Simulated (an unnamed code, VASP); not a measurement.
Two plane-wave programs on CuW2

```
Cu W
1.0
     4.73817    0.00000    0.00000
    -2.36909    4.10338    0.00000
     0.00000    0.00000    6.93481
Cu W
3 6
Cartesian
  2.3691 0.0000 0.0000
  1.1845 2.0517 4.6232
  -1.1845 2.0517 2.3116
  0.0000 1.3425 0.0000
  3.5755 0.6713 4.6232
  1.2064 3.4321 2.3116
  2.3691 2.7608 0.0000
  -1.2064 3.4321 4.6232
  1.1627 0.6713 2.3116
```

Alike in both runs: functional PBE; k mesh 9 × 9 × 6; occupations gaussian, width 0.1 eV; no spin polarisation.

The unnamed code relaxed the structure, and its values are those at the end. VASP's run is a single point on that final structure, the one shown.

```csv
,VASP,unnamed code
version,VASP 6.6.1,unnamed code
potentials or method,"VASP PAW PBE potentials, release 64 (Cu, W_sv)","scalar-relativistic, plane waves, PAW"
plane-wave cutoff (eV),520,420
valence electrons in the cell,117,141
```

|  | VASP | unnamed code | unnamed code less VASP |
| --- | --- | --- | --- |
| gap on the k mesh at the Fermi level (eV) | none | none | - |
| pressure (GPa) | 0.5 | 0.0 | -0.51 |

A gap of «none» marks a metal or a gap that the smearing closes. VASP's potentials hold 117 valence electrons a cell and the unnamed code's 141, so a difference there can come from the potentials and not from the codes.

Neither program's run includes spin-orbit coupling.

Run times:

|  | unnamed code | VASP |
| --- | --- | --- |
| wall time | 6.0 min | not given |
| run on | 1 thread | 1 core |
| processor | not recorded | Intel Xeon Platinum 8488C (Sapphire Rapids) |
| launch command | `dft run input.yaml --threads 1 --pin off --max-ram 2560MiB --backend cpu --events-out ev --progress --plain --runs-dir out` | `mpirun -np 1 vasp_std > vasp.out` |

Each time is that of a single run on a host shared with other jobs, which can slow it. The unnamed code's time covers its whole relaxation, of 4 steps. The unnamed code was a development build. These times show the scale of the cost.
